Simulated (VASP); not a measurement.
A run of VASP 6.6.1 is set up as follows.

The input INCAR:

```
PREC = Accurate
ENCUT = 600
EDIFF = 1E-6
ISMEAR = -1
SIGMA = 0.05
LREAL = False
LASPH = True
NELM = 60
ALGO = Normal
ISIF = 4
LWAVE = False
LCHARG = False
GGA = PE
IBRION = 2
NSW = 50
EDIFFG = -0.005
```

The input KPOINTS:

```
regular mesh
0
Gamma
  6 6 4
```

The input POSCAR:

```
Ba
1.0
    3.5565633681      0.0000000000      0.0000000000
   -1.7782816840      3.0800742270      0.0000000000
    0.0000000000      0.0000000000     11.6647460493
Ba
4
Direct
    0.0000000000      0.0000000000      0.0000000000
    0.0000000000      0.0000000000      0.5000000000
    0.3333333333      0.6666666667      0.2500000000
    0.6666666667      0.3333333333      0.7500000000
```

Potentials or basis: VASP PAW PBE potentials, release 64 (Ba_sv).

Run with:

```console
$ cat potpaw_PBE.64/Ba_sv/POTCAR > POTCAR
$ mpirun -np 1 vasp_std > vasp.out
```

(1) Predict the band gap on the k mesh.

Answers

(1) zero (bands 20 and 21 overlap by 1.22 eV).

Caveat: spin-orbit coupling is left out, which moves the levels of the heavy elements.

Run time: the PBE cell relaxation behind this (4 atoms in its input) took 99 s of wall time on one MPI rank of Intel Xeon Platinum 8375C (Ice Lake). The host was shared with other jobs.
